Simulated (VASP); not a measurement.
# Re (I4/mmm) in VASP: single point with LDA

Aim: the single point of Re with LDA.

Everything below comes from runs of VASP 6.6.1. Logs are shortened: lines on timing, memory, paths and dates and some standing lists are left out, and cuts for length are marked.

### 1 The cell of the first run

The structure is tetragonal, space group I4/mmm (No. 139). Conventional cell: a = 2.793 Å, b = 2.793 Å, c = 3.990 Å, α = 90.00°, β = 90.00°, γ = 90.00°. Re (site symmetry 4/mmm) has 12 Re at 2.79 to 2.81 Å within 3.7 Å.

This isn't the form of Re at room conditions, which is hcp.

### 2 Single point, LDA (zz strain of +1 %)

The input, INCAR:

```
PREC     = Accurate       # precision mode
ENCUT    = 600            # plane-wave cutoff, eV
EDIFF    = 1E-6           # SCF threshold, eV
ISMEAR   = -1             # smearing method
SIGMA    = 0.03           # smearing width, eV
LREAL    = False          # projectors in reciprocal space
LASPH    = True           # aspherical terms in the spheres
NELM     = 120            # most SCF steps
ALGO     = Normal         # electronic algorithm
ISIF     = 2              # what is computed and relaxed
LWAVE    = False          # write WAVECAR
LCHARG   = False          # write CHGCAR
NBANDS   = 10             # bands
GGA_COMPAT= False
```

The input, KPOINTS:

```
regular mesh
0
Gamma
  14 14 14
```

The input, POSCAR:

```
Re
1.0
    0.0000000000      1.9750000000      1.9947500000
    1.9750000000      0.0000000000      1.9947500000
    1.9750000000      1.9750000000      0.0000000000
Re
1
Direct
    0.0000000000      0.0000000000      0.0000000000
```

Potentials or basis: VASP PAW LDA potentials, release 64 (Re).

Started as:

```console
> cat potpaw_LDA.64/Re/POTCAR > POTCAR
> mpirun -np 1 vasp_std > vasp.out
```

OUTCAR:

```text
PREC = Accurate
   ENCUT = 600
   EDIFF = 1E-6
   ISMEAR = -1
   LREAL = False
   LASPH = True
   NELM = 120
   ISIF = 2

 ion  position               nearest neighbor table
   1  0.000  0.000  0.000-

  LATTYP: Found a body centered tetragonal cell.
 ALAT       =     2.7930717857
 C/A-ratio  =     1.4283556980

  Lattice vectors:

 A1 = (  -1.9750000000,   0.0000000000,   1.9947500000)
 A2 = (   1.9750000000,   0.0000000000,   1.9947500000)
 A3 = (   0.0000000000,   1.9750000000,  -1.9947500000)

Analysis of symmetry for initial positions (statically):
=====================================================================
 Subroutine PRICEL returns:
 Original cell was already a primitive cell.

 Routine SETGRP: Setting up the symmetry group for a
 body centered tetragonal supercell.

 Subroutine GETGRP returns: Found 16 space group operations
 (whereof 16 operations were pure point group operations)
 out of a pool of 16 trial point group operations.

The static configuration has the point symmetry D_4h.

Analysis of symmetry for dynamics (positions and initial velocities):
=====================================================================
 Subroutine PRICEL returns:
 Original cell was already a primitive cell.

 Routine SETGRP: Setting up the symmetry group for a
 body centered tetragonal supercell.

 Subroutine GETGRP returns: Found 16 space group operations
 (whereof 16 operations were pure point group operations)
 out of a pool of 16 trial point group operations.

The dynamic configuration has the point symmetry D_4h.

 Subroutine INISYM returns: Found 16 space group operations
 (whereof 16 operations are pure point group operations),
 and found     1 'primitive' translations

----------------------------------------------------------------------------------------

                                     Primitive cell

  volume of cell :      15.5615

  direct lattice vectors                    reciprocal lattice vectors
     0.000000000  1.975000000  1.994750000    -0.253164557  0.253164557  0.250657977
     1.975000000  0.000000000  1.994750000     0.253164557 -0.253164557  0.250657977
     1.975000000  1.975000000  0.000000000     0.253164557  0.253164557 -0.250657977

  length of vectors
     2.807071884  2.807071884  2.793071786     0.437051493  0.437051493  0.437051493

  position of ions in fractional coordinates (direct lattice)
     0.000000000  0.000000000  0.000000000

  ion indices of the primitive-cell ions
   primitive index   ion index
                 1           1

----------------------------------------------------------------------------------------

 KPOINTS: regular mesh

Automatic generation of k-mesh.
 Grid dimensions read from file:
 generate k-points for:   14   14   14

 Generating k-lattice:

  Cartesian coordinates                     Fractional coordinates (reciprocal lattice)
    -0.018083183  0.018083183  0.017904141     0.071428571 -0.000000000  0.000000000
     0.018083183 -0.018083183  0.017904141    -0.000000000  0.071428571  0.000000000
     0.018083183  0.018083183 -0.017904141     0.000000000  0.000000000  0.071428571

  Length of vectors
     0.031217964  0.031217964  0.031217964

  Shift w.r.t. Gamma in fractional coordinates (k-lattice)
     0.000000000  0.000000000  0.000000000

 Subroutine IBZKPT returns following result:
 ===========================================

 Found    244 irreducible k-points:

 Following reciprocal coordinates:
            Coordinates               Weight
  0.000000  0.000000  0.000000      1.000000
  0.071429 -0.000000  0.000000      8.000000
  0.142857  0.000000  0.000000      8.000000
  0.214286  0.000000  0.000000      8.000000
  0.285714  0.000000  0.000000      8.000000
  0.357143  0.000000  0.000000      8.000000
[... 16 lines left out ...]
  0.214286  0.142857  0.000000      8.000000
  0.285714  0.142857  0.000000      8.000000
 [... further k-points ...]
   k-points           NKPTS =    244   k-points in BZ     NKDIM =    244   number of bands    NBANDS=     10
   number of dos      NEDOS =    301   number of ions     NIONS =      1
   total plane-waves  NPLWV =  13824
   dimension x,y,z NGX =    24 NGY =   24 NGZ =   24
   dimension x,y,z NGXF=    48 NGYF=   48 NGZF=   48
   ions per type =               1
   NGX,Y,Z   is equivalent  to a cutoff of  14.21, 14.21, 14.28 a.u.
   NGXF,Y,Z  is equivalent  to a cutoff of  28.43, 28.43, 28.57 a.u.
 SYSTEM =  unknown system
   PREC   = accura    normal or accurate (medium, high low for compatibility)
   ISTART =      0    job   : 0-new  1-cont  2-samecut
   ICHARG =      2    charge: 1-file 2-atom 10-const
   ISPIN  =      1    spin polarized calculation?
   LNONCOLLINEAR =      F non collinear calculations
   LSORBIT =      F    spin-orbit coupling
   LASPH  =      T    aspherical Exc in radial PAW
   ENCUT  =  600.0 eV  44.10 Ry    6.64 a.u.   5.61  5.61  5.58*2*pi/ulx,y,z
   NELM   =    120;   NELMIN=  2; NELMDL= -5     # of ELM steps
   EDIFF  = 0.1E-05   stopping-criterion for ELM
   LREAL  =      F    real-space projection
   EDIFFG = 0.1E-04   stopping-criterion for IOM
   NSW    =      0    number of steps for IOM
   IBRION =     -1    ionic relax: 0-MD 1-quasi-New 2-CG
   NFREE  =      0    steps in history (QN), initial steepest desc. (CG)
   ISIF   =      2    stress and relaxation
   ISYM   =      2    0-nonsym 1-usesym 2-fastsym
   POTIM  = 0.5000    time-step for ionic-motion
   TEBEG  =    0.0;   TEEND  =   0.0 temperature during run
   PSTRESS=    0.0 pullay stress
   NELECT =       7.0000    total number of electrons
   NUPDOWN=      -1.0000    fix difference up-down
   EMIN   =  10.00;   EMAX   =-10.00  energy-range for DOS
   EFERMI =   0.00;   METHOD = LEGACY
   ISMEAR =    -1;   SIGMA  =   0.03  broadening in eV -4-tet -1-fermi 0-gaus
   EFERMI_NEDOS =   21; number of points for ismear=-14 and -15
   IALGO  =     38    algorithm
   IMIX   =      4    mixing-type and parameters
     AMIX     =   0.40;   BMIX     =  1.00
     AMIX_MAG =   1.60;   BMIX_MAG =  1.00
  volume/ion in A,a.u.               =      15.56       105.01
  Fermi-wavevector in a.u.,A,eV,Ry     =   1.254363  2.370403 21.407773  1.573427
  Thomas-Fermi vector in A             =   2.388172
   LORBIT       =      0    0 simple, 1 ext, 2 COOP (PROOUT), +10 PAW based schemes
   GGA     = CA    functional components
   LHFCALC =     F    Hartree Fock is set to
   AEXX    =    0.0000 exact exchange contribution
   IVDW    =     0    specifies the selected vdW correction
   LEPSILON=     F    determine dielectric tensor
   LRPA    =     F    only Hartree local field effects (RPA)
 non-spin polarized calculation
  energy-cutoff  :      600.00
  volume of cell :       15.56
 maximum number of plane-waves:       536
   NGX = 11   NGY = 11   NGZ = 11

 number of electron       7.0000000 magnetization

 Free energy of the ion-electron system (eV)
  ---------------------------------------------------
  ext. energy  EPLUGINS =         0.00000000
  ---------------------------------------------------
  free energy    TOTEN  =       -13.59231879 eV

  energy without entropy =      -13.58843690  energy(sigma->0) =      -13.59037784

 E-fermi :   7.3902     XC(G=0): -13.5416

 val. band max:        7.3811379888   @ k =  -0.1429  -0.0000   0.1429
 cond. band min:       7.4109876466   @ k =  -0.4286   0.1429   0.2857
 fundamental gap:      0.0298496578
 Fermi energy:         7.3901536758

 k-point     1 :       0.0000    0.0000    0.0000
  band No.  band energies     occupation
      1      -2.2544      2.00000
      2       5.5365      2.00000
      3       5.6755      2.00000
      4       5.6755      2.00000
      5       8.4489      0.00000
      6       8.6316      0.00000
      7      21.3374      0.00000
      8      26.4202      0.00000
      9      26.7343      0.00000
     10      26.7343      0.00000

 k-point     2 :       0.0714   -0.0000    0.0000
  band No.  band energies     occupation
      1      -2.0318      2.00000
      2       5.4676      2.00000
      3       5.7017      2.00000
      4       5.7783      2.00000
      5       8.3755      0.00000
      6       8.5490      0.00000
      7      21.7621      0.00000
      8      25.5526      0.00000
      9      26.9302      0.00000
     10      27.1379      0.00000

 k-point     3 :       0.1429    0.0000    0.0000
  band No.  band energies     occupation
      1      -1.4030      2.00000
      2       5.1452      2.00000
      3       5.9194      2.00000
      4       6.0178      2.00000
      5       8.2642      0.00000
      6       8.4060      0.00000
      7      22.7727      0.00000
      8      23.9124      0.00000
      9      28.0596      0.00000
     10      28.2871      0.00000

 k-point     4 :       0.2143    0.0000    0.0000
  band No.  band energies     occupation
      1      -0.5096      2.00000
      2       4.8703      2.00000
      3       6.0413      2.00000
      4       6.1654      2.00000
      5       8.4191      0.00000
      6       8.5019      0.00000
      7      21.9160      0.00000
      8      24.3685      0.00000
      9      29.7731      0.00000
     10      30.0093      0.00000
[... 222 lines left out ...]
 k-point    22 :       0.1429    0.1429    0.0000
  band No.  band energies     occupation
      1      -1.1278      2.00000
      2       4.6347      2.00000
      3       6.3842      2.00000
      4       6.3842      2.00000
      5       7.3230      1.80748
      6       8.9963      0.00000
      7      23.4553      0.00000
      8      25.1352      0.00000
      9      27.1402      0.00000
     10      27.1402      0.00000

 k-point    23 :       0.2143    0.1429    0.0000
  band No.  band energies     occupation
      1      -0.4398      2.00000
      2       4.2691      2.00000
      3       6.3957      2.00000
      4       6.7178      2.00000
      5       7.2997      1.90654
      6       9.1942      0.00000
      7      24.1088      0.00000
      8      24.6928      0.00000
      9      27.3735      0.00000
     10      27.8781      0.00000

 k-point    24 :       0.2857    0.1429    0.0000
  band No.  band energies     occupation
      1       0.4454      2.00000
      2       4.0558      2.00000
      3       5.8398      2.00000
      4       6.8449      2.00000
      5       8.1573      0.00000
      6       9.6063      0.00000
      7      22.5329      0.00000
      8      25.4756      0.00000
      9      27.5783      0.00000
     10      28.1601      0.00000

 [... further k-points ...]

------------------------ aborting loop because EDIFF is reached ----------------------------------------

  FORCE on cell =-STRESS in cart. coord.  units (eV):
  Direction    XX          YY          ZZ          XY          YZ          ZX
  --------------------------------------------------------------------------------------
  -------------------------------------------------------------------------------------
  Total       -2.4710754     -2.4710754     -2.6395746      0.0000000     -0.0000000      0.0000000
  in kB     -254.4157047   -254.4157047   -271.7639576      0.0000000     -0.0000000      0.0000000
  external PRESSURE =    -260.1984557 kB  Pullay stress =       0.0000000 kB

 VOLUME and BASIS-vectors are now :
 -----------------------------------------------------------------------------
  energy-cutoff  :      600.00
  volume of cell :       15.56
      direct lattice vectors                 reciprocal lattice vectors
     0.000000000  1.975000000  1.994750000    -0.253164557  0.253164557  0.250657977
     1.975000000  0.000000000  1.994750000     0.253164557 -0.253164557  0.250657977
     1.975000000  1.975000000  0.000000000     0.253164557  0.253164557 -0.250657977

 POSITION                                       TOTAL-FORCE (eV/Angst)
 -----------------------------------------------------------------------------------
      0.00000      0.00000      0.00000         0.000000      0.000000      0.000000
 -----------------------------------------------------------------------------------
    total drift:                               -0.000000      0.000000     -0.000000

  FREE ENERGIE OF THE ION-ELECTRON SYSTEM (eV)
  ---------------------------------------------------
  free  energy   TOTEN  =       -13.5923187878 eV

  energy  without entropy=      -13.5884368994  energy(sigma->0) =      -13.59037784
```

Run time: 52 s. Hardware: 1 thread of Intel Xeon (Emerald Rapids), shared host; peak memory 0.17 GiB.

What came out:

```
Free energy            : -13.5923 eV
Pressure               : -26.0 GPa
Band gap on the k mesh : zero (an odd number of electrons rules out a gap without spin polarisation)
```

Levels at points of the mesh, in eV from the Fermi level:
| k point | band 1 | band 2 | band 3 | band 4 | band 5 | band 6 | band 7 | band 8 | band 9 |
| --- | --- | --- | --- | --- | --- | --- | --- | --- | --- |
| (0.00, 0.00, 0.00) | -9.64 | -1.85 | -1.71 | -1.71 | 1.06 | 1.24 | 13.95 | 19.03 | 19.34 |
| (0.50, 0.00, 0.00) | -6.43 | -2.02 | -1.88 | 0.29 | 3.47 | 3.55 | 9.21 | 13.44 | 19.43 |
| (0.50, 0.50, 0.00) | -6.33 | -5.49 | 2.58 | 3.46 | 4.19 | 4.19 | 11.91 | 12.02 | 12.02 |
| (0.50, 0.00, 0.50) | -6.31 | -5.50 | 2.78 | 3.44 | 4.13 | 4.27 | 11.79 | 11.92 | 12.15 |

Caveat: the cell differs from its parent crystal (zz strain of +1 %); the cell stands under tension; spin-orbit coupling is left out, which moves the levels of the heavy elements.

The gap in the log of VASP goes by the Fermi energy; the results here count the filled bands.